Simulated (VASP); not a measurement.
# TcN2 (Fm-3m) in VASP: notebook

The runs below take TcN2 through single point, with PBE+D3(BJ).

Program: VASP 6.6.1. These are calculated values, not measurements. Logs are shortened: lines on timing, memory, paths and dates and some standing lists are left out, and cuts for length are marked.

## (1) The cell of the first run

It takes space group Fm-3m (No. 225, cubic). Conventional cell: a = 4.932 Å, b = 4.932 Å, c = 4.932 Å, α = 90.00°, β = 90.00°, γ = 90.00°. Within 2.8 Å of Tc (site symmetry m-3m) lie 8 N at 2.14 Å. N (site symmetry -43m) has 4 Tc at 2.14 Å and 6 N at 2.47 Å within 2.8 Å.

## (2) Single point, PBE+D3(BJ)

INCAR

```
SYSTEM = TcN2
PREC     = Accurate       ! precision mode
ENCUT    = 600            ! plane-wave cutoff, eV
EDIFF    = 1E-6           ! SCF threshold, eV
ISMEAR   = -1             ! smearing method
SIGMA    = 0.1            ! smearing width, eV
LREAL    = .FALSE.        ! projectors in reciprocal space
LASPH    = .TRUE.         ! aspherical terms in the spheres
NELM     = 120            ! most SCF steps
ALGO     = Normal         ! electronic algorithm
ISIF     = 2              ! what is computed and relaxed
LWAVE    = .FALSE.        ! write WAVECAR
LCHARG   = .FALSE.        ! write CHGCAR
GGA      = PE             ! functional
IVDW     = 12             ! dispersion correction
NBANDS   = 18             ! bands
GGA_COMPAT= .FALSE.
```

KPOINTS

```
regular mesh
0
G
  8 8 8
  0 0 0
```

POSCAR

```
TcN2
1.0
    0.0000000000      2.4660879865      2.4660879865
    2.4660879865      0.0000000000      2.4660879865
    2.4660879865      2.4660879865      0.0000000000
Tc N
1 2
Direct
    0.0000000000      0.0000000000      0.0000000000
    0.7500000000      0.7500000000      0.7500000000
    0.2500000000      0.2500000000      0.2500000000
```

Potentials or basis: VASP PAW PBE potentials, release 64 (Tc_pv, N).

The run is started by

```sh
$ cat potpaw_PBE.64/Tc_pv/POTCAR potpaw_PBE.64/N/POTCAR > POTCAR
$ mpirun -np 1 vasp_std > vasp.out
```

OUTCAR:

```text
SYSTEM = TcN2
   PREC = Accurate
   ENCUT = 600
   EDIFF = 1E-6
   ISMEAR = -1
   LREAL = .FALSE.
   LASPH = .TRUE.
   NELM = 120
   ISIF = 2
   GGA = PE
   IVDW = 12
 IVDW          = 12

 ion  position               nearest neighbor table
   1  0.000  0.000  0.000-   2 2.14   2 2.14   2 2.14   2 2.14   3 2.14   3 2.14   3 2.14   3 2.14

   2  0.750  0.750  0.750-   1 2.14   1 2.14   1 2.14   1 2.14
   3  0.250  0.250  0.250-   1 2.14   1 2.14   1 2.14   1 2.14

  LATTYP: Found a face centered cubic cell.
 ALAT       =     4.9321759730

  Lattice vectors:

 A1 = (   0.0000000000,   2.4660879865,   2.4660879865)
 A2 = (   2.4660879865,   0.0000000000,   2.4660879865)
 A3 = (   2.4660879865,   2.4660879865,   0.0000000000)

Analysis of symmetry for initial positions (statically):
=====================================================================
 Subroutine PRICEL returns:
 Original cell was already a primitive cell.

 Routine SETGRP: Setting up the symmetry group for a
 face centered cubic supercell.

 Subroutine GETGRP returns: Found 48 space group operations
 (whereof 48 operations were pure point group operations)
 out of a pool of 48 trial point group operations.

The static configuration has the point symmetry O_h .

Analysis of symmetry for dynamics (positions and initial velocities):
=====================================================================
 Subroutine PRICEL returns:
 Original cell was already a primitive cell.

 Routine SETGRP: Setting up the symmetry group for a
 face centered cubic supercell.

 Subroutine GETGRP returns: Found 48 space group operations
 (whereof 48 operations were pure point group operations)
 out of a pool of 48 trial point group operations.

The dynamic configuration has the point symmetry O_h .

 Subroutine INISYM returns: Found 48 space group operations
 (whereof 48 operations are pure point group operations),
 and found     1 'primitive' translations

----------------------------------------------------------------------------------------

                                     Primitive cell

  volume of cell :      29.9955

  direct lattice vectors                    reciprocal lattice vectors
     0.000000000  2.466087986  2.466087986    -0.202750268  0.202750268  0.202750268
     2.466087986  0.000000000  2.466087986     0.202750268 -0.202750268  0.202750268
     2.466087986  2.466087986  0.000000000     0.202750268  0.202750268 -0.202750268

  length of vectors
     3.487575077  3.487575077  3.487575077     0.351173765  0.351173765  0.351173765

  position of ions in fractional coordinates (direct lattice)
     0.000000000  0.000000000  0.000000000
     0.750000000  0.750000000  0.750000000
     0.250000000  0.250000000  0.250000000

  ion indices of the primitive-cell ions
   primitive index   ion index
                 1           1
                 2           2
                 3           3

----------------------------------------------------------------------------------------

 KPOINTS: regular mesh

Automatic generation of k-mesh.
 Grid dimensions read from file:
 generate k-points for:    8    8    8

 Generating k-lattice:

  Cartesian coordinates                     Fractional coordinates (reciprocal lattice)
    -0.025343783  0.025343783  0.025343783     0.125000000  0.000000000  0.000000000
     0.025343783 -0.025343783  0.025343783     0.000000000  0.125000000  0.000000000
     0.025343783  0.025343783 -0.025343783     0.000000000  0.000000000  0.125000000

  Length of vectors
     0.043896721  0.043896721  0.043896721

  Shift w.r.t. Gamma in fractional coordinates (k-lattice)
     0.000000000  0.000000000  0.000000000

 Subroutine IBZKPT returns following result:
 ===========================================

 Found     29 irreducible k-points:

 Following reciprocal coordinates:
            Coordinates               Weight
  0.000000  0.000000  0.000000      1.000000
  0.125000  0.000000  0.000000      8.000000
  0.250000  0.000000  0.000000      8.000000
  0.375000  0.000000  0.000000      8.000000
  0.500000  0.000000  0.000000      4.000000
  0.125000  0.125000  0.000000      6.000000
[... 16 lines left out ...]
  0.500000  0.250000  0.125000     48.000000
 -0.375000  0.250000  0.125000     24.000000
 [... further k-points ...]
   k-points           NKPTS =     29   k-points in BZ     NKDIM =     29   number of bands    NBANDS=     18
   number of dos      NEDOS =    301   number of ions     NIONS =      3
   total plane-waves  NPLWV =  21952
   dimension x,y,z NGX =    28 NGY =   28 NGZ =   28
   dimension x,y,z NGXF=    56 NGYF=   56 NGZF=   56
   ions per type =               1   2
   NGX,Y,Z   is equivalent  to a cutoff of  13.35, 13.35, 13.35 a.u.
   NGXF,Y,Z  is equivalent  to a cutoff of  26.69, 26.69, 26.69 a.u.
 SYSTEM =  TcN2
   PREC   = accura    normal or accurate (medium, high low for compatibility)
   ISTART =      0    job   : 0-new  1-cont  2-samecut
   ICHARG =      2    charge: 1-file 2-atom 10-const
   ISPIN  =      1    spin polarized calculation?
   LNONCOLLINEAR =      F non collinear calculations
   LSORBIT =      F    spin-orbit coupling
   LASPH  =      T    aspherical Exc in radial PAW
   ENCUT  =  600.0 eV  44.10 Ry    6.64 a.u.   6.97  6.97  6.97*2*pi/ulx,y,z
   NELM   =    120;   NELMIN=  2; NELMDL= -5     # of ELM steps
   EDIFF  = 0.1E-05   stopping-criterion for ELM
   LREAL  =      F    real-space projection
   EDIFFG = 0.1E-04   stopping-criterion for IOM
   NSW    =      0    number of steps for IOM
   IBRION =     -1    ionic relax: 0-MD 1-quasi-New 2-CG
   NFREE  =      0    steps in history (QN), initial steepest desc. (CG)
   ISIF   =      2    stress and relaxation
   ISYM   =      2    0-nonsym 1-usesym 2-fastsym
   POTIM  = 0.5000    time-step for ionic-motion
   TEBEG  =    0.0;   TEEND  =   0.0 temperature during run
   PSTRESS=    0.0 pullay stress
   NELECT =      23.0000    total number of electrons
   NUPDOWN=      -1.0000    fix difference up-down
   EMIN   =  10.00;   EMAX   =-10.00  energy-range for DOS
   EFERMI =   0.00;   METHOD = LEGACY
   ISMEAR =    -1;   SIGMA  =   0.10  broadening in eV -4-tet -1-fermi 0-gaus
   EFERMI_NEDOS =   21; number of points for ismear=-14 and -15
   IALGO  =     38    algorithm
   IMIX   =      4    mixing-type and parameters
     AMIX     =   0.40;   BMIX     =  1.00
     AMIX_MAG =   1.60;   BMIX_MAG =  1.00
  volume/ion in A,a.u.               =      10.00        67.47
  Fermi-wavevector in a.u.,A,eV,Ry     =   1.498415  2.831594 30.548461  2.245249
  Thomas-Fermi vector in A             =   2.610177
   LORBIT       =      0    0 simple, 1 ext, 2 COOP (PROOUT), +10 PAW based schemes
   GGA     = PE    functional components
   LHFCALC =     F    Hartree Fock is set to
   AEXX    =    0.0000 exact exchange contribution
   IVDW    =    12    specifies the selected vdW correction
   LEPSILON=     F    determine dielectric tensor
   LRPA    =     F    only Hartree local field effects (RPA)
 non-spin polarized calculation
  energy-cutoff  :      600.00
  volume of cell :       30.00
 maximum number of plane-waves:      1012
   NGX = 13   NGY = 13   NGZ = 13

 number of electron      22.9999999 magnetization

 Free energy of the ion-electron system (eV)
  ---------------------------------------------------
  ext. energy  EPLUGINS =         0.00000000
  ---------------------------------------------------
  free energy    TOTEN  =       -24.66318269 eV

  energy without entropy =      -24.57217388  energy(sigma->0) =      -24.61767829

 E-fermi :   8.5166     XC(G=0): -12.6383

 val. band max:        8.4656334461   @ k =  -0.2500   0.5000   0.2500
 cond. band min:       8.5178717436   @ k =  -0.3750   0.3750   0.1250
 fundamental gap:      0.0522382976
 Fermi energy:         8.5165775483

 k-point     1 :       0.0000    0.0000    0.0000
  band No.  band energies     occupation
      1     -31.0828      2.00000
      2     -31.0828      2.00000
      3     -31.0828      2.00000
      4      -8.2336      2.00000
      5      -2.6881      2.00000
      6       1.7265      2.00000
[... 10 lines left out ...]
     17      17.3663      0.00000
     18      20.9050      0.00000

 k-point     2 :       0.1250    0.0000    0.0000
  band No.  band energies     occupation
      1     -31.1047      2.00000
      2     -31.0859      2.00000
      3     -31.0859      2.00000
      4      -8.0082      2.00000
      5      -3.2050      2.00000
      6       1.8872      2.00000
[... 10 lines left out ...]
     17      17.8352      0.00000
     18      21.1006      0.00000

 k-point     3 :       0.2500    0.0000    0.0000
  band No.  band energies     occupation
      1     -31.1572      2.00000
      2     -31.0936      2.00000
      3     -31.0936      2.00000
      4      -7.4119      2.00000
      5      -4.1025      2.00000
      6       2.2803      2.00000
[... 10 lines left out ...]
     17      18.7392      0.00000
     18      21.4732      0.00000

 k-point     4 :       0.3750    0.0000    0.0000
  band No.  band energies     occupation
      1     -31.2091      2.00000
      2     -31.1012      2.00000
      3     -31.1012      2.00000
      4      -6.6954      2.00000
      5      -4.8153      2.00000
      6       2.6464      2.00000
[... 10 lines left out ...]
     17      18.7663      0.00000
     18      22.3660      0.00000

 k-point     5 :       0.5000    0.0000    0.0000
  band No.  band energies     occupation
      1     -31.2304      2.00000
      2     -31.1044      2.00000
      3     -31.1044      2.00000
      4      -6.3172      2.00000
      5      -5.1253      2.00000
      6       2.7721      2.00000
[... 10 lines left out ...]
     17      18.4925      0.00000
     18      22.9220      0.00000

 k-point     6 :       0.1250    0.1250    0.0000
  band No.  band energies     occupation
      1     -31.1050      2.00000
      2     -31.0905      2.00000
      3     -31.0905      2.00000
      4      -7.9307      2.00000
      5      -3.3437      2.00000
      6       1.9179      2.00000
[... 10 lines left out ...]
     17      17.7982      0.00000
     18      20.6578      0.00000

 k-point     7 :       0.2500    0.1250    0.0000
  band No.  band energies     occupation
      1     -31.1439      2.00000
      2     -31.0991      2.00000
      3     -31.0976      2.00000
      4      -7.4499      2.00000
      5      -4.0370      2.00000
      6       2.2288      2.00000
[... 10 lines left out ...]
     17      18.4237      0.00000
     18      21.1572      0.00000

 k-point     8 :       0.3750    0.1250    0.0000
  band No.  band energies     occupation
      1     -31.1928      2.00000
      2     -31.1083      2.00000
      3     -31.1067      2.00000
      4      -6.7527      2.00000
      5      -4.7275      2.00000
      6       2.5772      2.00000
[... 10 lines left out ...]
     17      18.9524      0.00000
     18      22.0716      0.00000
[... 229 lines left out ...]
     17      19.6193      0.00000
     18      22.8579      0.00000

 k-point    20 :      -0.3750    0.3750    0.0000
  band No.  band energies     occupation
      1     -31.2039      2.00000
      2     -31.1675      2.00000
      3     -31.1253      2.00000
      4      -5.4995      2.00000
      5      -5.4264      2.00000
      6       1.5352      2.00000
[... 10 lines left out ...]
     17      19.7832      0.00000
     18      22.9937      0.00000

 k-point    21 :       0.5000    0.5000    0.0000
  band No.  band energies     occupation
      1     -31.2308      2.00000
      2     -31.1352      2.00000
      3     -31.1352      2.00000
      4      -5.4830      2.00000
      5      -5.3627      2.00000
      6       0.8903      2.00000
[... 10 lines left out ...]
     17      19.8404      0.00000
     18      22.9915      0.00000

 k-point    22 :       0.3750    0.2500    0.1250
  band No.  band energies     occupation
      1     -31.1719      2.00000
      2     -31.1199      2.00000
      3     -31.1029      2.00000
      4      -6.9060      2.00000
      5      -4.5717      2.00000
      6       2.3336      2.00000
[... 10 lines left out ...]
     17      18.8797      0.00000
     18      21.7275      0.00000

 k-point    23 :       0.5000    0.2500    0.1250
  band No.  band energies     occupation
      1     -31.1995      2.00000
      2     -31.1377      2.00000
      3     -31.1114      2.00000
      4      -6.2543      2.00000
      5      -5.0509      2.00000
      6       2.3356      2.00000
[... 10 lines left out ...]
     17      19.2880      0.00000
     18      22.4237      0.00000

 k-point    24 :      -0.3750    0.2500    0.1250
  band No.  band energies     occupation
      1     -31.2111      2.00000
      2     -31.1439      2.00000
      3     -31.1158      2.00000
      4      -5.9037      2.00000
      5      -5.2817      2.00000
      6       2.3097      2.00000
[... 10 lines left out ...]
     17      19.2925      0.00000
     18      22.7499      0.00000

 [... further k-points ...]

------------------------ aborting loop because EDIFF is reached ----------------------------------------

 Edisp (eV)   -0.84885

 E8    (eV) :    -0.3220

  FORCE on cell =-STRESS in cart. coord.  units (eV):
  Direction    XX          YY          ZZ          XY          YZ          ZX
  --------------------------------------------------------------------------------------
  -------------------------------------------------------------------------------------
  Total      -3.18969    -3.18969    -3.18969     0.00000    -0.00000    -0.00000
  in kB    -170.37409  -170.37409  -170.37409     0.00000    -0.00000    -0.00000
  external pressure =     -170.37 kB  Pullay stress =        0.00 kB

 VOLUME and BASIS-vectors are now :
 -----------------------------------------------------------------------------
  energy-cutoff  :      600.00
  volume of cell :       30.00
      direct lattice vectors                 reciprocal lattice vectors
     0.000000000  2.466087986  2.466087986    -0.202750268  0.202750268  0.202750268
     2.466087986  0.000000000  2.466087986     0.202750268 -0.202750268  0.202750268
     2.466087986  2.466087986  0.000000000     0.202750268  0.202750268 -0.202750268

 POSITION                                       TOTAL-FORCE (eV/Angst)
 -----------------------------------------------------------------------------------
      0.00000      0.00000      0.00000        -0.000000     -0.000000     -0.000000
      3.69913      3.69913      3.69913         0.000000      0.000000      0.000000
      1.23304      1.23304      1.23304        -0.000000     -0.000000     -0.000000
 -----------------------------------------------------------------------------------
    total drift:                               -0.000000     -0.000000      0.000000

  FREE ENERGIE OF THE ION-ELECTRON SYSTEM (eV)
  ---------------------------------------------------
  free  energy   TOTEN  =       -25.5120366121 eV

  energy  without entropy=      -25.4210277978  energy(sigma->0) =      -25.46653220
```

Wall time 14 s (1 thread of Intel Xeon 8481C, shared host); peak memory 0.17 GiB.

What came out:

| Quantity | Value |
| --- | --- |
| Free energy | -25.5120 eV |
| Pressure | -17.0 GPa |
| Band gap on the k mesh | zero (an odd number of electrons rules out a gap without spin polarisation) |
| Dispersion energy per atom | -0.283 eV |

Caveat: the cell stands under tension; an odd number of electrons without spin polarisation forces a metal; a magnetic or distorted state may lie lower.

## (3) Single point, PBE+D3(BJ)

This run uses another cell than the first one, of 9.22 Å³/atom.

INCAR

```
SYSTEM = TcN2
PREC     = Accurate       ! precision mode
ENCUT    = 600            ! plane-wave cutoff, eV
EDIFF    = 1E-6           ! SCF threshold, eV
ISMEAR   = -1             ! smearing method
SIGMA    = 0.1            ! smearing width, eV
LREAL    = .False.        ! projectors in reciprocal space
LASPH    = .True.         ! aspherical terms in the spheres
NELM     = 120            ! most SCF steps
ALGO     = Normal         ! electronic algorithm
ISIF     = 2              ! what is computed and relaxed
LWAVE    = .False.        ! write WAVECAR
LCHARG   = .False.        ! write CHGCAR
GGA      = PE             ! functional
IVDW     = 12             ! dispersion correction
NBANDS   = 18             ! bands
GGA_COMPAT= .False.
```

KPOINTS

```
Automatic mesh
0
Gamma
  8 8 8
  0 0 0
```

POSCAR

```
TcN2
1.0
    0.0000000000      2.4002940140      2.4002940140
    2.4002940140      0.0000000000      2.4002940140
    2.4002940140      2.4002940140      0.0000000000
Tc N
1 2
Direct
    0.0000000000      0.0000000000      0.0000000000
    0.7500000000      0.7500000000      0.7500000000
    0.2500000000      0.2500000000      0.2500000000
```

Potentials or basis: VASP PAW PBE potentials, release 64 (Tc_pv, N).

The run is started by

```sh
$ cat potpaw_PBE.64/Tc_pv/POTCAR potpaw_PBE.64/N/POTCAR > POTCAR
$ mpirun -np 1 vasp_std > vasp.out
```

Run time: 19 s. Hardware: 1 thread of Intel Xeon 8481C, shared host; peak memory 0.18 GiB.

It converged, with:

- Free energy: -25.5993 eV
- Pressure: 6.1 GPa
- Band gap on the k mesh: zero (an odd number of electrons rules out a gap without spin polarisation)
- Dispersion energy per atom: -0.308 eV

Levels at points of the mesh, in eV from the Fermi level:
| k point | band 8 | band 9 | band 10 | band 11 | band 12 | band 13 | band 14 | band 15 |
| --- | --- | --- | --- | --- | --- | --- | --- | --- |
| (0.00, 0.00, 0.00) | -7.50 | -1.28 | -1.28 | 0.13 | 0.13 | 0.13 | 6.56 | 6.56 |
| (0.50, 0.00, 0.00) | -3.11 | -2.70 | -2.02 | -2.02 | -0.73 | -0.73 | 2.84 | 5.99 |
| (0.50, 0.50, 0.00) | -4.53 | -3.13 | -3.13 | -0.25 | 0.31 | 1.28 | 3.06 | 4.96 |

Caveat: the cell stands under pressure; an odd number of electrons without spin polarisation forces a metal; a magnetic or distorted state may lie lower.

The gap in the log of VASP goes by the Fermi energy; the results here count the filled bands.